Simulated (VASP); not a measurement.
Input of a VASP 6.6.1 run:

POSCAR

```
InSb
1.0
   -0.0166963073      3.2442842649      3.2764595850
    3.2442842649     -0.0166963073      3.2764595850
    3.2275879576      3.2275879576      0.0000000000
In Sb
1 1
Direct
   -0.0008821850     -0.0008821850      0.0008821850
    0.2508821850      0.2508821850      0.2491178150
```

File INCAR.step1:

```
SYSTEM = InSb
  PREC = Accurate
  ENCUT = 400
  EDIFF = 1E-5
  ISMEAR = 0
  SIGMA = 0.01
  LREAL = .False.
  LASPH = .True.
  NELM = 120
  ALGO = Normal
  ISIF = 2
  LWAVE = .True.
  LCHARG = .False.
  NBANDS = 16
  GGA = PE
  GGA_COMPAT = .False.
```

Contents of INCAR.step2:

```
SYSTEM = InSb
  PREC = Accurate
  ENCUT = 400
  EDIFF = 1E-6
  ISMEAR = 0
  SIGMA = 0.01
  LREAL = .False.
  LASPH = .True.
  NELM = 120
  ALGO = Normal
  ISIF = 2
  LWAVE = .False.
  LCHARG = .False.
  GGA = PE
  LHFCALC = .True.
  HFSCREEN = 0.2079
  PRECFOCK = Normal
  NBANDS = 16
  ISTART = 1
  GGA_COMPAT = .False.
```

File KPOINTS:

```
Automatic mesh
0
Gamma
  4 4 4
  0 0 0
```

Potentials or basis: VASP PAW PBE potentials, release 64 (In_d, Sb).

Launch:

```console
$ cat potpaw_PBE.64/In_d/POTCAR potpaw_PBE.64/Sb/POTCAR > POTCAR
$ cp INCAR.step1 INCAR
$ mpirun -np 1 vasp_std > vasp.out
$ cp INCAR.step2 INCAR
$ mpirun -np 1 vasp_std > vasp.out
```

(1) What does it give for the largest force?

(2) What does it give for the pressure?

(3) What does it give for the band gap on the k mesh?

Results:

(1) 0.010 eV/Å.

(2) 0.4 GPa.

(3) 0.41 eV.

Caveat: the PAW data sets were made with another functional, which shifts forces and pressure a little; spin-orbit coupling is left out, which moves the levels of the heavy elements.

The HSE06 single point behind this (2 atoms in its input) took 18 min on one MPI rank of virtual AMD Turin. The host was shared with other jobs.
